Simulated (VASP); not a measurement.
**AgPt5O: single point with PBE**

The system is AgPt5O.

```xyz
7
Lattice="3.9409 0.0000 0.0000 0.0000 3.9409 0.0000 0.0000 0.0000 6.9148" Properties=species:S:1:pos:R:3 pbc="T T T"
Pt    0.0000    1.9705    2.0154
Pt    1.9705    0.0000    2.0154
Pt    0.0000    1.9705    4.8994
Pt    1.9705    0.0000    4.8994
Pt    0.0000    0.0000    0.0000
O     0.0000    0.0000    3.4574
Ag    1.9705    1.9705    0.0000
```

```
Program                : VASP 6.6.1
Task                   : single point
Functional             : PBE
Potentials or basis    : VASP PAW PBE potentials, release 64 (Pt, O, Ag)
Cutoff                 : 600 eV
k mesh                 : 8 × 8 × 5
Occupations            : fermi-dirac, width 0.113 eV
Spin                   : no spin polarisation
Dipole correction      : no
Further INCAR settings : ALGO = Normal; EDIFF = 1e-06; NBANDS = 42
```

```json
{
 "Pressure": "-0.3 GPa",
 "Largest force": "0.008 eV/Å",
 "Band gap on the k mesh": "zero (an odd number of electrons rules out a gap without spin polarisation)"
}
```

Forces on the atoms (eV/Å):
```
Pt   0.000  0.000 -0.008
Pt   0.000  0.000 -0.008
Pt   0.000  0.000  0.008
Pt   0.000  0.000  0.008
Pt   0.000  0.000  0.000
O    0.000  0.000  0.000
Ag   0.000  0.000  0.000
```

Levels at points of the mesh, in eV from the Fermi level:
| k point | band 31 | band 32 | band 33 | band 34 | band 35 | band 36 |
| --- | --- | --- | --- | --- | --- | --- |
| (0.00, 0.00, 0.00) | -0.29 | -0.20 | -0.08 | -0.08 | 0.02 | 0.90 |
| (0.50, 0.00, 0.00) | -0.88 | -0.72 | -0.11 | -0.03 | -0.03 | -0.02 |
| (0.50, 0.50, 0.00) | -0.64 | -0.57 | 0.37 | 0.37 | 1.24 | 1.63 |

Wall time 3.5 min on 1 thread of Intel Xeon 8481C, on a shared host, peak memory 0.38 GiB.

Caveat: spin-orbit coupling is left out, which moves the levels of the heavy elements.
